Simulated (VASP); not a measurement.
A run of VASP 6.6.1:

The input INCAR:

```
SYSTEM = TiSn3O8
  ALGO = Normal
  EDIFF = 1E-6
  ENCUT = 600
  GGA = PE
  GGA_COMPAT = .False.
  ISIF = 2
  ISMEAR = 0
  LASPH = .True.
  LCHARG = .True.
  LELF = .True.
  LREAL = .False.
  LVHAR = .True.
  LWAVE = .False.
  NBANDS = 63
  NELM = 120
  PREC = Accurate
  SIGMA = 0.01
```

Contents of KPOINTS:

```
k-points
0
Gamma
  6 6 6
  0 0 0
```

Contents of POSCAR:

```
TiSn3O8
1.0
   -3.1772905040      3.3784976207      3.3837916682
    3.1772905040     -3.3784976207      3.3837916682
    3.1772905040      3.3784976207     -3.3837916682
Ti Sn O
1 3 8
Direct
    0.5000000000      0.5000000000      0.0000000000
    0.0000000000      0.7488107527      0.7488107527
    0.0000000000      0.2511892473      0.2511892473
    0.5000000000      0.0000000000      0.5000000000
    0.6894512033      0.4516690280      0.7622178247
    0.6894512033      0.9272333786      0.2377821753
    0.7997506030      0.5000000000      0.2997506030
    0.8039758871      0.0000000000      0.8039758871
    0.3105487967      0.0727666214      0.7622178247
    0.3105487967      0.5483309720      0.2377821753
    0.2002493970      0.5000000000      0.7002493970
    0.1960241129      0.0000000000      0.1960241129
```

Potentials or basis: VASP PAW PBE potentials, release 64 (Ti_sv, Sn_d, O).

Run with:

```sh
$ cat potpaw_PBE.64/Ti_sv/POTCAR potpaw_PBE.64/Sn_d/POTCAR potpaw_PBE.64/O/POTCAR > POTCAR
$ mpirun -np 1 vasp_std > vasp.out
```

Hardware: 1 thread of Intel Xeon 8259CL, with other jobs on the host.

Question: Estimate the wall time of this run.

Answer: Run time: 26 min on 1 thread of Intel Xeon 8259CL, on a shared host, peak memory 0.6 GiB. Counts: scf iterations 17, k points 46.
